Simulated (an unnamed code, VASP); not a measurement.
One calculation of Zr, two programs

```
Zr
1.0
     0.00000    2.25500    2.16480
     2.25500    0.00000    2.16480
     2.25500    2.25500    0.00000
Zr
1
Cartesian
  0.0000 0.0000 0.0000
```

Change from the starting cell: strain +0.000 along x and y, -0.040 along z, atoms carried along.

Alike in both runs: task single point; functional PBEsol; k mesh 18 × 18 × 18; occupations gaussian, width 0.15 eV; no spin polarisation.

|  | VASP | unnamed code |
| --- | --- | --- |
| version | VASP 6.6.1 | unnamed code |
| potentials or method | VASP PAW PBE potentials, release 64 (Zr_sv) | scalar-relativistic, plane waves, PAW |
| plane-wave cutoff (eV) | 520 | 420 |
| valence electrons in the cell | 12 | 12 |

VASP gave:

- gap on the k mesh at the Fermi level (eV): none
- pressure (GPa): 1.0
- traceless stress, the component that is largest in VASP (GPa): 0.84

Q: What did the unnamed code give for the same quantities?

A: gap on the k mesh at the Fermi level (eV): none; pressure (GPa): 1.0; traceless stress, the component that is largest in VASP (GPa): 0.83.

VASP's potentials were made for PBE, not for PBEsol. A gap of «none» marks a metal or a gap that the smearing closes.
